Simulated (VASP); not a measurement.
A run of VASP 6.6.1:

Contents of POSCAR:

```
ZnSnN2
1.0
    1.6153609148      0.9326290590      5.2528138216
   -1.6153609148      0.9326290590      5.2528138216
    0.0000000000     -1.8652581180      5.2528138216
Zn Sn N
1 1 2
Direct
    1.0000000000      0.0000000000      0.0000000000
    0.5000000000      0.5000000000      0.5000000000
    0.2452614089      0.2452614089      0.2452614089
    0.7547385911      0.7547385911      0.7547385911
```

The input INCAR.step1:

```
SYSTEM = ZnSnN2
PREC     = Accurate       ! precision mode
ENCUT    = 520            ! plane-wave cutoff, eV
ISMEAR   = 0              ! smearing method
SIGMA    = 0.01           ! smearing width, eV
LREAL    = .False.        ! projectors in reciprocal space
LASPH    = .True.         ! aspherical terms in the spheres
NELM     = 60             ! most SCF steps
NBANDS   = 26             ! bands
GGA      = PE             ! functional
ALGO     = Normal         ! electronic algorithm
EDIFF    = 1E-4           ! SCF threshold, eV
LWAVE    = .True.         ! write WAVECAR
LCHARG   = .False.        ! write CHGCAR
```

Contents of INCAR.step2:

```
SYSTEM = ZnSnN2
PREC     = Accurate       ! precision mode
ENCUT    = 520            ! plane-wave cutoff, eV
EDIFF    = 1E-7           ! SCF threshold, eV
ISMEAR   = 0              ! smearing method
SIGMA    = 0.01           ! smearing width, eV
LREAL    = .False.        ! projectors in reciprocal space
LASPH    = .True.         ! aspherical terms in the spheres
NELM     = 60             ! most SCF steps
ALGO     = Normal         ! electronic algorithm
ISIF     = 2              ! what is computed and relaxed
LWAVE    = .False.        ! write WAVECAR
LCHARG   = .False.        ! write CHGCAR
METAGGA  = R2SCAN         ! meta-GGA
LMIXTAU  = .True.       
NBANDS   = 26             ! bands
ISTART   = 1
```

Contents of KPOINTS:

```
regular mesh
0
Gamma
  10 10 10
  0 0 0
```

Potentials or basis: VASP PAW PBE potentials, release 64 (Zn, Sn_d, N).

Run with:

```console
$ cat potpaw_PBE.64/Zn/POTCAR potpaw_PBE.64/Sn_d/POTCAR potpaw_PBE.64/N/POTCAR > POTCAR
$ cp INCAR.step1 INCAR
$ mpirun -np 1 vasp_std > vasp.out
$ cp INCAR.step2 INCAR
$ mpirun -np 1 vasp_std > vasp.out
```

Hardware: 1 thread of Intel(R) Xeon(R) Platinum 8259CL CPU @ 2.50GHz (Skylake/Cascade Lake), with other jobs on the host.

Question: Estimate the wall time of this run.

Answer: Wall time 27 min on 1 thread of Intel(R) Xeon(R) Platinum 8259CL CPU @ 2.50GHz (Skylake/Cascade Lake), with other jobs on the host, peak memory 0.37 GiB. Counts: k points 116.
